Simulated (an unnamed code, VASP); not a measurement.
# Ta2C in VASP and in the unnamed code

File INCAR:

```
  PREC = Accurate
  ENCUT = 520
  EDIFF = 1E-7
  ISMEAR = 0
  SIGMA = 0.15
  LREAL = F
  LASPH = T
  NELM = 80
  ALGO = Normal
  ISIF = 2
  LWAVE = F
  LCHARG = T
  GGA = PS
  LELF = T
  LVHAR = T
  NBANDS = 35
```

Contents of KPOINTS:

```
regular mesh
0
Gamma
  17 17 5
```

POSCAR

```
Ta2C
1.0
   -1.5476503522     -2.6806090424      0.0000000000
    1.5476503522     -2.6806090424      0.0000000000
    0.0000000000      0.0000000000     11.8421605593
Ta C
4 2
Direct
    0.6666666667      0.6666666667      0.7284181315
    0.6666666667      0.6666666667      0.3128621817
    0.3333333333      0.3333333333      0.1026937682
    0.3333333333      0.3333333333      0.5182497180
    1.0000000000      0.0000000000      0.6233339248
    1.0000000000      0.0000000000      0.2077779749
```

Input for the unnamed code:

```yaml
crystal:
  lattice:
    - [-1.5476503522, -2.6806090424, 0.0]
    - [1.5476503522, -2.6806090424, 0.0]
    - [0.0, 0.0, 11.8421605593]
  atoms:
    - { symbol: Ta, position: [0.6666666667, 0.6666666667, 0.7284181315] }
    - { symbol: Ta, position: [0.6666666667, 0.6666666667, 0.3128621817] }
    - { symbol: Ta, position: [0.3333333333, 0.3333333333, 0.1026937682] }
    - { symbol: Ta, position: [0.3333333333, 0.3333333333, 0.518249718] }
    - { symbol: C, position: [1.0, 0.0, 0.6233339248] }
    - { symbol: C, position: [1.0, 0.0, 0.2077779749] }
basis:
  ecutwfc: 420
kpoints:
  mp_grid: { grid: [17, 17, 5] }
hamiltonian:
  xc: pbesol
scf:
  occupations: { method: gaussian, width: 0.15 }
output:
  forces: true
  stress: true
  eigenvalues: true
```

Alike in both runs: task single point; functional PBEsol; k mesh 17 × 17 × 5; occupations gaussian, width 0.15 eV; no spin polarisation.

|  | VASP | unnamed code |
| --- | --- | --- |
| version | VASP 6.6.1 | unnamed code |
| potentials or method | VASP PAW PBE potentials, release 64 (Ta_pv, C) | scalar-relativistic, plane waves, PAW |
| plane-wave cutoff (eV) | 520 | 420 |
| valence electrons in the cell | 52 | 60 |

```tsv
	VASP	unnamed code	unnamed code less VASP
gap on the k mesh at the Fermi level (eV)	none	none	-
pressure (GPa)	-6.0	-6.3	-0.39
traceless stress, the component that is largest in VASP (GPa)	-1.46	-1.42	+0.032
rms of the force components (eV/Å)	0.255	0.269	+0.0135
```

VASP's potentials were made for PBE, not for PBEsol. Atom by atom the forces differ by 0.020 eV/Å (rms over components). A gap of «none» marks a metal or a gap that the smearing closes. The functional is the same, so the differences come from potentials, cutoffs and numerics. VASP's potentials hold 52 valence electrons a cell and the unnamed code's 60, so a difference there can come from the potentials and not from the codes.

Neither program's run includes spin-orbit coupling.

Run times:

- unnamed code: 13 s of wall time on 2 threads of an Intel Xeon Platinum 8259CL (Skylake/Cascade Lake), started by `dft run input.yaml --threads 2 --pin off --max-ram 5120MiB --backend cpu --events-out ev --progress --plain --runs-dir out`.

Each time is that of a single run on a shared host, so it is rough. A time includes anything else that the run computed. The unnamed code was a development build.
